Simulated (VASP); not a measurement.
A run of VASP 6.6.1 is set up as follows.

File INCAR:

```
SYSTEM = AlCo
  PREC = Accurate
  ENCUT = 600
  EDIFF = 1E-6
  ISMEAR = -1
  SIGMA = 0.05
  LREAL = .False.
  LASPH = .True.
  NELM = 120
  ALGO = Normal
  ISIF = 2
  LWAVE = .False.
  LCHARG = .True.
  GGA = PE
  LELF = .True.
  LVHAR = .True.
  NBANDS = 13
  GGA_COMPAT = .False.
```

KPOINTS

```
regular mesh
0
Gamma
  16 16 16
  0 0 0
```

POSCAR

```
AlCo
1.0
    0.0000000000      2.0414243952      2.0414243952
    2.0414243952      0.0000000000      2.0414243952
    2.0414243952      2.0414243952      0.0000000000
Co Al
1 1
Direct
    0.0000000000      0.0000000000      0.0000000000
    0.5000000000      0.5000000000      0.5000000000
```

Potentials or basis: VASP PAW PBE potentials, release 64 (Co, Al).

Run with:

```bash
$ cat potpaw_PBE.64/Co/POTCAR potpaw_PBE.64/Al/POTCAR > POTCAR
$ mpirun -np 1 vasp_std > vasp.out
```

Problem. Estimate the pressure.

Solution. 154.4 GPa.

Problem. Predict the band gap on the k mesh.

Solution. Zero (bands 6 and 7 overlap by 0.40 eV).

Caveat: the cell stands under pressure; the run has no spin polarisation. Spin polarisation is off, so any magnetic state and its effect on volume and gap are missing.

Run time: the PBE single point behind this (2 atoms in its input) needed 34 s on one MPI rank of Intel Xeon 8481C. The host was shared with other jobs, which can slow a run.
